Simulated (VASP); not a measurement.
# Pb (Fm-3m) in VASP: single point with PBEsol+D4

Aim: the single point of Pb with PBEsol+D4.

Everything below comes from runs of VASP 6.6.1. Logs are shortened: lines on timing, memory, paths and dates and some standing lists are left out, and cuts for length are marked.

### 1 The cell of the first run

Symmetry: Fm-3m, No. 225, cubic system. Conventional cell: a = 4.886 Å, b = 4.886 Å, c = 4.886 Å, α = 90.00°, β = 90.00°, γ = 90.00°. Within 4.5 Å of Pb (site symmetry m-3m) lie 12 Pb at 3.45 Å.

### 2 Single point, PBEsol+D4

INCAR

```
ALGO = Normal
EDIFF = 1E-6
ENCUT = 500
GGA = PS
GGA_COMPAT = F
ISIF = 2
ISMEAR = 0
IVDW = 13
LASPH = T
LCHARG = F
LREAL = F
LWAVE = F
NBANDS = 13
NELM = 120
PREC = Accurate
SIGMA = 0.1
```

KPOINTS

```
k-points
0
Gamma
  9 9 9
```

POSCAR

```
Pb
1.0
    0.0000000000      2.4429533074      2.4429533074
    2.4429533074      0.0000000000      2.4429533074
    2.4429533074      2.4429533074      0.0000000000
Pb
1
Direct
    0.0000000000      0.0000000000      0.0000000000
```

Potentials or basis: VASP PAW PBE potentials, release 64 (Pb_d).

Run with:

```sh
$ cat potpaw_PBE.64/Pb_d/POTCAR > POTCAR
$ mpirun -np 1 vasp_std > vasp.out
```

OUTCAR:

```text
EDIFF = 1E-6
   ENCUT = 500
   GGA = PS
   ISIF = 2
   ISMEAR = 0
   IVDW = 13
   LASPH = T
   LREAL = F
   NELM = 120
   PREC = Accurate

 ion  position               nearest neighbor table
   1  0.000  0.000  0.000-

  LATTYP: Found a face centered cubic cell.
 ALAT       =     4.8859066148

  Lattice vectors:

 A1 = (   0.0000000000,   2.4429533074,   2.4429533074)
 A2 = (   2.4429533074,   0.0000000000,   2.4429533074)
 A3 = (   2.4429533074,   2.4429533074,   0.0000000000)

Analysis of symmetry for initial positions (statically):
=====================================================================
 Subroutine PRICEL returns:
 Original cell was already a primitive cell.

 Routine SETGRP: Setting up the symmetry group for a
 face centered cubic supercell.

 Subroutine GETGRP returns: Found 48 space group operations
 (whereof 48 operations were pure point group operations)
 out of a pool of 48 trial point group operations.

The static configuration has the point symmetry O_h .

Analysis of symmetry for dynamics (positions and initial velocities):
=====================================================================
 Subroutine PRICEL returns:
 Original cell was already a primitive cell.

 Routine SETGRP: Setting up the symmetry group for a
 face centered cubic supercell.

 Subroutine GETGRP returns: Found 48 space group operations
 (whereof 48 operations were pure point group operations)
 out of a pool of 48 trial point group operations.

The dynamic configuration has the point symmetry O_h .

 Subroutine INISYM returns: Found 48 space group operations
 (whereof 48 operations are pure point group operations),
 and found     1 'primitive' translations

----------------------------------------------------------------------------------------

                                     Primitive cell

  volume of cell :      29.1592

  direct lattice vectors                    reciprocal lattice vectors
     0.000000000  2.442953307  2.442953307    -0.204670306  0.204670306  0.204670306
     2.442953307  0.000000000  2.442953307     0.204670306 -0.204670306  0.204670306
     2.442953307  2.442953307  0.000000000     0.204670306  0.204670306 -0.204670306

  length of vectors
     3.454857700  3.454857700  3.454857700     0.354499368  0.354499368  0.354499368

  position of ions in fractional coordinates (direct lattice)
     0.000000000  0.000000000  0.000000000

  ion indices of the primitive-cell ions
   primitive index   ion index
                 1           1

----------------------------------------------------------------------------------------

 KPOINTS: k-points

Automatic generation of k-mesh.
 Grid dimensions read from file:
 generate k-points for:    9    9    9

 Generating k-lattice:

  Cartesian coordinates                     Fractional coordinates (reciprocal lattice)
    -0.022741145  0.022741145  0.022741145     0.111111111  0.000000000  0.000000000
     0.022741145 -0.022741145  0.022741145     0.000000000  0.111111111  0.000000000
     0.022741145  0.022741145 -0.022741145     0.000000000  0.000000000  0.111111111

  Length of vectors
     0.039388819  0.039388819  0.039388819

  Shift w.r.t. Gamma in fractional coordinates (k-lattice)
     0.000000000  0.000000000  0.000000000

 Subroutine IBZKPT returns following result:
 ===========================================

 Found     35 irreducible k-points:

 Following reciprocal coordinates:
            Coordinates               Weight
  0.000000  0.000000  0.000000      1.000000
  0.111111  0.000000  0.000000      8.000000
  0.222222  0.000000  0.000000      8.000000
  0.333333  0.000000  0.000000      8.000000
  0.444444  0.000000  0.000000      8.000000
  0.111111  0.111111  0.000000      6.000000
[... 16 lines left out ...]
 -0.333333  0.333333  0.000000     12.000000
  0.444444  0.444444  0.000000      6.000000
 [... further k-points ...]
   k-points           NKPTS =     35   k-points in BZ     NKDIM =     35   number of bands    NBANDS=     13
   number of dos      NEDOS =    301   number of ions     NIONS =      1
   total plane-waves  NPLWV =  21952
   dimension x,y,z NGX =    28 NGY =   28 NGZ =   28
   dimension x,y,z NGXF=    56 NGYF=   56 NGZF=   56
   ions per type =               1
   NGX,Y,Z   is equivalent  to a cutoff of  13.47, 13.47, 13.47 a.u.
   NGXF,Y,Z  is equivalent  to a cutoff of  26.95, 26.95, 26.95 a.u.
 SYSTEM =  unknown system
   PREC   = accura    normal or accurate (medium, high low for compatibility)
   ISTART =      0    job   : 0-new  1-cont  2-samecut
   ICHARG =      2    charge: 1-file 2-atom 10-const
   ISPIN  =      1    spin polarized calculation?
   LNONCOLLINEAR =      F non collinear calculations
   LSORBIT =      F    spin-orbit coupling
   LASPH  =      T    aspherical Exc in radial PAW
   ENCUT  =  500.0 eV  36.75 Ry    6.06 a.u.   6.30  6.30  6.30*2*pi/ulx,y,z
   NELM   =    120;   NELMIN=  2; NELMDL= -5     # of ELM steps
   EDIFF  = 0.1E-05   stopping-criterion for ELM
   LREAL  =      F    real-space projection
   EDIFFG = 0.1E-04   stopping-criterion for IOM
   NSW    =      0    number of steps for IOM
   IBRION =     -1    ionic relax: 0-MD 1-quasi-New 2-CG
   NFREE  =      0    steps in history (QN), initial steepest desc. (CG)
   ISIF   =      2    stress and relaxation
   ISYM   =      2    0-nonsym 1-usesym 2-fastsym
   POTIM  = 0.5000    time-step for ionic-motion
   TEBEG  =    0.0;   TEEND  =   0.0 temperature during run
   PSTRESS=    0.0 pullay stress
   NELECT =      14.0000    total number of electrons
   NUPDOWN=      -1.0000    fix difference up-down
   EMIN   =  10.00;   EMAX   =-10.00  energy-range for DOS
   EFERMI =   0.00;   METHOD = LEGACY
   ISMEAR =     0;   SIGMA  =   0.10  broadening in eV -4-tet -1-fermi 0-gaus
   EFERMI_NEDOS =   21; number of points for ismear=-14 and -15
   IALGO  =     38    algorithm
   IMIX   =      4    mixing-type and parameters
     AMIX     =   0.40;   BMIX     =  1.00
     AMIX_MAG =   1.60;   BMIX_MAG =  1.00
  volume/ion in A,a.u.               =      29.16       196.78
  Fermi-wavevector in a.u.,A,eV,Ry     =   1.281914  2.422467 22.358514  1.643304
  Thomas-Fermi vector in A             =   2.414256
   LORBIT       =      0    0 simple, 1 ext, 2 COOP (PROOUT), +10 PAW based schemes
   GGA     = PS    functional components
   LHFCALC =     F    Hartree Fock is set to
   AEXX    =    0.0000 exact exchange contribution
   IVDW    =    13    specifies the selected vdW correction
   LEPSILON=     F    determine dielectric tensor
   LRPA    =     F    only Hartree local field effects (RPA)
 non-spin polarized calculation
 Gauss-broadening in eV      SIGMA  =   0.10
  energy-cutoff  :      500.00
  volume of cell :       29.16
 maximum number of plane-waves:       751
 NGX is ok and might be reduce to    28

 number of electron      13.9999999 magnetization

 Free energy of the ion-electron system (eV)
  ---------------------------------------------------
  ext. energy  EPLUGINS =         0.00000000
  ---------------------------------------------------
  free energy    TOTEN  =        -4.01406625 eV

  energy without entropy =       -4.01215429  energy(sigma->0) =       -4.01311027

 E-fermi :   7.3658     XC(G=0): -10.5311

 val. band max:        7.1529299517   @ k =  -0.3333   0.3333   0.1111
 cond. band min:       7.3725559865   @ k =  -0.2222   0.3333   0.1111
 fundamental gap:      0.2196260348
 Fermi energy:         7.3658419067

 k-point     1 :       0.0000    0.0000    0.0000
  band No.  band energies     occupation
      1      -9.4738      2.00000
      2      -9.4738      2.00000
      3      -9.4738      2.00000
      4      -9.3136      2.00000
      5      -9.3136      2.00000
      6      -4.4958      2.00000
      7      15.2692      0.00000
      8      15.2692      0.00000
      9      15.2692      0.00000
     10      17.3310      0.00000
     11      19.3636      0.00000
     12      20.3193      0.00000
     13      20.3193      0.00000

 k-point     2 :       0.1111    0.0000    0.0000
  band No.  band energies     occupation
      1      -9.4751      2.00000
      2      -9.4553      2.00000
      3      -9.4553      2.00000
      4      -9.3139      2.00000
      5      -9.3139      2.00000
      6      -4.2479      2.00000
      7      12.8083      0.00000
      8      14.9748      0.00000
      9      14.9748      0.00000
     10      17.0019      0.00000
     11      20.2407      0.00000
     12      20.8472      0.00000
     13      20.8472      0.00000

 k-point     3 :       0.2222    0.0000    0.0000
  band No.  band energies     occupation
      1      -9.4830      2.00000
      2      -9.4331      2.00000
      3      -9.4331      2.00000
      4      -9.2888      2.00000
      5      -9.2888      2.00000
      6      -3.5029      2.00000
      7       9.2128      0.00000
      8      14.3479      0.00000
      9      14.3479      0.00000
     10      16.7174      0.00000
     11      19.5861      0.00000
     12      20.4056      0.00000
     13      20.4056      0.00000
[... 305 lines left out ...]
 k-point    23 :      -0.3333    0.3333    0.0000
  band No.  band energies     occupation
      1      -9.5393      2.00000
      2      -9.3609      2.00000
      3      -9.3073      2.00000
      4      -9.2788      2.00000
      5      -9.2059      2.00000
      6       0.3814      2.00000
      7       5.6431      2.00000
      8       5.9070      2.00000
      9      11.3173      0.00000
     10      14.5713      0.00000
     11      21.5814      0.00000
     12      23.1781      0.00000
     13      23.2153      0.00000

 k-point    24 :       0.4444    0.4444    0.0000
  band No.  band energies     occupation
      1      -9.6563      2.00000
      2      -9.5551      2.00000
      3      -9.1783      2.00000
      4      -9.1354      2.00000
      5      -9.1354      2.00000
      6       0.3770      2.00000
      7       4.7270      2.00000
      8       9.7309      0.00000
      9       9.7309      0.00000
     10      13.1251      0.00000
     11      14.3639      0.00000
     12      26.0504      0.00000
     13      27.9663      0.00000

 [... further k-points ...]

------------------------ aborting loop because EDIFF is reached ----------------------------------------

  DFT-D4 for vdW energy calculation

  Edisp (eV):   -0.26299

  FORCE on cell =-STRESS in cart. coord.  units (eV):
  Direction    XX          YY          ZZ          XY          YZ          ZX
  --------------------------------------------------------------------------------------
  -------------------------------------------------------------------------------------
  Total      -0.02032    -0.02032    -0.02032    -0.00000    -0.00000     0.00000
  in kB      -1.11646    -1.11646    -1.11646    -0.00000    -0.00000     0.00000
  external pressure =       -1.12 kB  Pullay stress =        0.00 kB

 VOLUME and BASIS-vectors are now :
 -----------------------------------------------------------------------------
  energy-cutoff  :      500.00
  volume of cell :       29.16
      direct lattice vectors                 reciprocal lattice vectors
     0.000000000  2.442953307  2.442953307    -0.204670306  0.204670306  0.204670306
     2.442953307  0.000000000  2.442953307     0.204670306 -0.204670306  0.204670306
     2.442953307  2.442953307  0.000000000     0.204670306  0.204670306 -0.204670306

 POSITION                                       TOTAL-FORCE (eV/Angst)
 -----------------------------------------------------------------------------------
      0.00000      0.00000      0.00000         0.000000      0.000000      0.000000
 -----------------------------------------------------------------------------------
    total drift:                               -0.000000     -0.000000     -0.000000

  FREE ENERGIE OF THE ION-ELECTRON SYSTEM (eV)
  ---------------------------------------------------
  free  energy   TOTEN  =        -4.2770563016 eV

  energy  without entropy=       -4.2751443458  energy(sigma->0) =       -4.27610032
```

It took 10 s on 1 thread of Intel Xeon 8481C, shared host; peak memory 0.16 GiB.

Results:

```
Free energy                : -4.2771 eV
Pressure                   : -0.1 GPa
Band gap on the k mesh     : zero (bands 7 and 8 overlap by 9.36 eV)
Dispersion energy per atom : -0.263 eV
```

Caveat: the PAW data sets were made with another functional, which shifts forces and pressure a little; spin-orbit coupling is left out, which moves the levels of the heavy elements.

The gap in the log of VASP goes by the Fermi energy; the results here count the filled bands.